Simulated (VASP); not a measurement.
Runs of VASP 6.6.1 on Ga3H. The structure is that of space group Fm-3m (No. 225), or close to it. The cells are those of the table. The cell was generated, and may not be a known phase.

| task | level | potentials or basis | cell | k mesh | cutoff (eV) | gap on the mesh (eV) | pressure (GPa) | relaxed volume (Å³/atom) |
| --- | --- | --- | --- | --- | --- | --- | --- | --- |
| relaxation of cell and atoms | PBE | VASP PAW PBE potentials, release 64 (Ga_d, H) | relaxed from a = 4.302 Å, angles 60.0°, 4 atoms | 6 × 6 × 6 | 600 | none | 0.0 | 15.53 |
| single point | PBE | VASP PAW PBE potentials, release 64 (Ga_d, H) | a = 4.429 Å, angles 60.0°, 4 atoms | 12 × 12 × 12 | 520 | none | 0.0 | - |
| single point | LDA | VASP PAW LDA potentials, release 64 (Ga_d, H) | a = 4.429 Å, angles 60.0°, 4 atoms | 12 × 12 × 12 | 500 | none | (a) | - |
| single point | PBE | VASP PAW PBE potentials, release 64 (Ga_d, H) | a = 4.439 Å, angles 60.0°, 4 atoms | 6 × 6 × 6 | 520 | none | 0.2 | - |
| relaxation of cell and atoms | PBE | VASP PAW PBE potentials, release 64 (Ga_d, H) | relaxed from a = 4.439 Å, angles 60.0°, 4 atoms | 12 × 12 × 12 | 600 | none | 0.0 | (b) |
| single point | PBE | VASP PAW PBE potentials, release 64 (Ga_d, H) | a = 4.302 Å, angles 60.0°, 4 atoms | 6 × 6 × 6 | 520 | none | 6.5 | - |

Alike in all rows: no spin polarisation; smearing gaussian 0.1 eV.

**Question.** Estimate the missing entries.

**Answer.** (a) -5.2; (b) 15.36.

Caveats: the cell stands under tension (at least some runs); the cell stands under pressure (at least some runs).

A k mesh can miss the band edges, and the runs leave out spin-orbit coupling on Ga.

A gap of «none» marks levels without a gap at the run's occupations.

Wall times with 4 atoms in the input: PBE single point (3 runs), 45 s to 4.1 min each on one MPI rank of Intel Xeon 8259CL; LDA single point, 71 s on one MPI rank of Intel Xeon 8481C; PBE cell relaxation (2 runs), 2.7 to 7.1 min each on one MPI rank of Intel Xeon 8259CL. Launch command: `mpirun -np 1 vasp_std > vasp.out`. Each time covers all that its run computed. The hosts were shared with other jobs, which can slow a run.
